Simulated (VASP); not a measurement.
# Sb (Fm-3m) in VASP: notebook, part 2 of 2

VASP 6.6.1. The steps go on from the part before.

## (3) Single point, PBE

This run uses another cell than the first one, of 70.06 Å³/atom, 2.545 times its volume.

File INCAR:

```
PREC = Accurate
ENCUT = 500
EDIFF = 1E-6
ISMEAR = 0
SIGMA = 0.1
LREAL = F
LASPH = T
NELM = 120
ALGO = Normal
ISIF = 2
LWAVE = F
LCHARG = F
GGA = PE
NBANDS = 8
GGA_COMPAT = F
```

File KPOINTS:

```
Automatic mesh
0
Gamma
  6 6 6
```

File POSCAR:

```
Sb
1.0
    0.0000000000      3.2719593850      3.2719593850
    3.2719593850      0.0000000000      3.2719593850
    3.2719593850      3.2719593850      0.0000000000
Sb
1
Direct
    0.0000000000      0.0000000000      0.0000000000
```

Potentials or basis: VASP PAW PBE potentials, release 64 (Sb).

Started as:

```sh
$ cat potpaw_PBE.64/Sb/POTCAR > POTCAR
$ mpirun -np 1 vasp_std > vasp.out
```

OUTCAR:

```text
PREC = Accurate
   ENCUT = 500
   EDIFF = 1E-6
   ISMEAR = 0
   LREAL = F
   LASPH = T
   NELM = 120
   ISIF = 2
   GGA = PE

 ion  position               nearest neighbor table
   1  0.000  0.000  0.000-

  LATTYP: Found a face centered cubic cell.
 ALAT       =     6.5439187700

  Lattice vectors:

 A1 = (   0.0000000000,   3.2719593850,   3.2719593850)
 A2 = (   3.2719593850,   0.0000000000,   3.2719593850)
 A3 = (   3.2719593850,   3.2719593850,   0.0000000000)

Analysis of symmetry for initial positions (statically):
=====================================================================
 Subroutine PRICEL returns:
 Original cell was already a primitive cell.

 Routine SETGRP: Setting up the symmetry group for a
 face centered cubic supercell.

 Subroutine GETGRP returns: Found 48 space group operations
 (whereof 48 operations were pure point group operations)
 out of a pool of 48 trial point group operations.

The static configuration has the point symmetry O_h .

Analysis of symmetry for dynamics (positions and initial velocities):
[... 152 lines left out ...]
 cond. band min:       0.2488516676   @ k =  -0.3333   0.1667   0.0000
 fundamental gap:      0.1607287848
 Fermi energy:         0.2378185470

 k-point     1 :       0.0000    0.0000    0.0000
  band No.  band energies     occupation
      1      -8.6223      2.00000
      2       1.2748      0.00000
      3       1.2748      0.00000
      4       1.2748      0.00000
      5       4.4507      0.00000
      6       7.9185      0.00000
      7       7.9185      0.00000
      8       7.9185      0.00000
[... 155 lines left out ...]
 k-point    16 :      -0.3333    0.5000    0.1667
  band No.  band energies     occupation
      1      -7.9359      2.00000
      2      -0.9741      2.00000
      3      -0.2452      2.00000
      4       0.0881      1.96574
      5       5.5520      0.00000
      6       6.4561      0.00000
      7       8.8759      0.00000
      8       9.1089      0.00000

------------------------ aborting loop because EDIFF is reached ----------------------------------------

  FORCE on cell =-STRESS in cart. coord.  units (eV):
  Direction    XX          YY          ZZ          XY          YZ          ZX
  --------------------------------------------------------------------------------------
  -------------------------------------------------------------------------------------
  Total       -2.5405917     -2.5405917     -2.5405917     -0.0000000     -0.0000000     -0.0000000
  in kB      -58.1020899    -58.1020899    -58.1020899     -0.0000000     -0.0000000     -0.0000000
  external PRESSURE =     -58.1020899 kB  Pullay stress =       0.0000000 kB

 VOLUME and BASIS-vectors are now :
 -----------------------------------------------------------------------------
  energy-cutoff  :      500.00
  volume of cell :       70.06
      direct lattice vectors                 reciprocal lattice vectors
     0.000000000  3.271959385  3.271959385    -0.152813633  0.152813633  0.152813633
     3.271959385  0.000000000  3.271959385     0.152813633 -0.152813633  0.152813633
     3.271959385  3.271959385  0.000000000     0.152813633  0.152813633 -0.152813633

 POSITION                                       TOTAL-FORCE (eV/Angst)
 -----------------------------------------------------------------------------------
      0.00000      0.00000      0.00000         0.000000      0.000000      0.000000
 -----------------------------------------------------------------------------------
    total drift:                               -0.000000      0.000000      0.000000

  FREE ENERGIE OF THE ION-ELECTRON SYSTEM (eV)
  ---------------------------------------------------
  free  energy   TOTEN  =        -1.8211863694 eV

  energy  without entropy=       -1.8097075196  energy(sigma->0) =       -1.81544694
```

OSZICAR:

```text
N       E                     dE             d eps       ncg     rms          rms(c)
DAV:   1     0.779434618952E+01    0.77943E+01   -0.12953E+03   256   0.346E+02
DAV:   2    -0.157789870019E+01   -0.93722E+01   -0.91762E+01   368   0.454E+01
DAV:   3    -0.183249236487E+01   -0.25459E+00   -0.25417E+00   304   0.830E+00
DAV:   4    -0.183419619511E+01   -0.17038E-02   -0.17037E-02   400   0.878E-01
DAV:   5    -0.183419793470E+01   -0.17396E-05   -0.17395E-05   312   0.290E-02    0.630E-01
DAV:   6    -0.182265547158E+01    0.11542E-01   -0.16542E-02   272   0.536E-01    0.356E-01
DAV:   7    -0.182026855576E+01    0.23869E-02   -0.33544E-02   272   0.778E-01    0.127E-01
DAV:   8    -0.182118859631E+01   -0.92004E-03   -0.18255E-03   280   0.196E-01    0.112E-02
DAV:   9    -0.182118212364E+01    0.64727E-05   -0.35973E-05   360   0.359E-02    0.681E-03
DAV:  10    -0.182118625138E+01   -0.41277E-05   -0.97932E-06   296   0.155E-02    0.186E-03
DAV:  11    -0.182118636940E+01   -0.11803E-06   -0.55759E-07   312   0.306E-03
   1 F= -.18211864E+01 E0= -.18154469E+01  d E =-.114788E-01
```

stdout:

```text
POSCAR found type information on POSCAR Sb
 POSCAR found :  1 types and       1 ions
 scaLAPACK will be used
 LDA part: xc-table for (Slater+PW92), standard interpolation
 POSCAR, INCAR and KPOINTS ok, starting setup
 FFT: planning ... GRIDC
 FFT: planning ... GRID_SOFT
 FFT: planning ... GRID
 WAVECAR not read
 entering main loop
```

Run time: 7.4 s. Hardware: 1 thread of Intel Xeon 6975P-C, shared host; peak memory 0.2 GiB.

What came out:

```
Free energy : -1.8212 eV
Pressure    : -5.8 GPa
```

Caveat: spin-orbit coupling is left out, which moves the levels of the heavy elements.

## (4) Single point, PBE

This run uses another cell than the first one, of 27.63 Å³/atom, 1.004 times its volume.

File INCAR:

```
SYSTEM = Sb
  PREC = Accurate
  ENCUT = 500
  EDIFF = 1E-6
  ISMEAR = 0
  SIGMA = 0.1
  LREAL = .False.
  LASPH = .True.
  NELM = 120
  ALGO = Normal
  ISIF = 2
  LWAVE = .False.
  LCHARG = .False.
  GGA = PE
  NBANDS = 8
  GGA_COMPAT = .False.
```

File KPOINTS:

```
Automatic mesh
0
Gamma
  12 12 12
  0 0 0
```

File POSCAR:

```
Sb
1.0
    0.0000000000      2.3995681078      2.3995681078
    2.3995681078      0.0000000000      2.3995681078
    2.3995681078      2.3995681078      0.0000000000
Sb
1
Direct
    0.0000000000      0.0000000000      0.0000000000
```

Potentials or basis: VASP PAW PBE potentials, release 64 (Sb).

Started as:

```sh
$ cat potpaw_PBE.64/Sb/POTCAR > POTCAR
$ mpirun -np 1 vasp_std > vasp.out
```

OUTCAR:

```text
SYSTEM = Sb
   PREC = Accurate
   ENCUT = 500
   EDIFF = 1E-6
   ISMEAR = 0
   LREAL = .False.
   LASPH = .True.
   NELM = 120
   ISIF = 2
   GGA = PE

 ion  position               nearest neighbor table
   1  0.000  0.000  0.000-

  LATTYP: Found a face centered cubic cell.
 ALAT       =     4.7991362156

  Lattice vectors:

 A1 = (   0.0000000000,   2.3995681078,   2.3995681078)
 A2 = (   2.3995681078,   0.0000000000,   2.3995681078)
 A3 = (   2.3995681078,   2.3995681078,   0.0000000000)

[... 442 lines left out ...]
      8      22.0685      0.00000

 [... further k-points ...]

------------------------ aborting loop because EDIFF is reached ----------------------------------------

  FORCE on cell =-STRESS in cart. coord.  units (eV):
  Direction    XX          YY          ZZ          XY          YZ          ZX
  --------------------------------------------------------------------------------------
  -------------------------------------------------------------------------------------
  Total       -0.0322904     -0.0322904     -0.0322904     -0.0000000     -0.0000000      0.0000000
  in kB       -1.8722129     -1.8722129     -1.8722129     -0.0000000     -0.0000000      0.0000000
  external PRESSURE =      -1.8722129 kB  Pullay stress =       0.0000000 kB

 VOLUME and BASIS-vectors are now :
 -----------------------------------------------------------------------------
  energy-cutoff  :      500.00
  volume of cell :       27.63
      direct lattice vectors                 reciprocal lattice vectors
     0.000000000  2.399568108  2.399568108    -0.208370831  0.208370831  0.208370831
     2.399568108  0.000000000  2.399568108     0.208370831 -0.208370831  0.208370831
     2.399568108  2.399568108  0.000000000     0.208370831  0.208370831 -0.208370831

 POSITION                                       TOTAL-FORCE (eV/Angst)
 -----------------------------------------------------------------------------------
      0.00000      0.00000      0.00000        -0.000000     -0.000000     -0.000000
 -----------------------------------------------------------------------------------
    total drift:                                0.000000      0.000000      0.000000

  FREE ENERGIE OF THE ION-ELECTRON SYSTEM (eV)
  ---------------------------------------------------
  free  energy   TOTEN  =        -3.8225159301 eV

  energy  without entropy=       -3.8177066215  energy(sigma->0) =       -3.82011128
```

stdout:

```text
POSCAR found type information on POSCAR Sb
 POSCAR found :  1 types and       1 ions
 scaLAPACK will be used
 LDA part: xc-table for (Slater+PW92), standard interpolation
 POSCAR, INCAR and KPOINTS ok, starting setup
 FFT: planning ... GRIDC
 FFT: planning ... GRID_SOFT
 FFT: planning ... GRID
 WAVECAR not read
 entering main loop
```

It took 12 s on 1 thread of Intel Xeon 6975P-C, shared host; peak memory 0.16 GiB.

Results:

```yaml
Free_energy: -3.8225 eV
Pressure: -0.2 GPa
```

Caveat: spin-orbit coupling is left out, which moves the levels of the heavy elements.

## (5) Summary

| cell | k mesh | gap on the mesh (eV) | pressure (GPa) |
| --- | --- | --- | --- |
| a = 3.389 Å, angles 60.0°, 1 atom | 6 × 6 × 6 | none | -0.2 |
| a = 4.627 Å, angles 60.0°, 1 atom | 6 × 6 × 6 | none | -5.8 |
| a = 3.394 Å, angles 60.0°, 1 atom | 12 × 12 × 12 | none | -0.2 |

Alike in all rows: task single point; level PBE; potentials or basis VASP PAW PBE potentials, release 64 (Sb); no spin polarisation; cutoff (eV) 500; smearing gaussian 0.1 eV.

Caveats: some runs use coarse meshes; spin-orbit coupling is left out, which moves the levels of the heavy elements.

Total energies depend on the potentials used, so only differences within one code and one set of settings carry meaning.
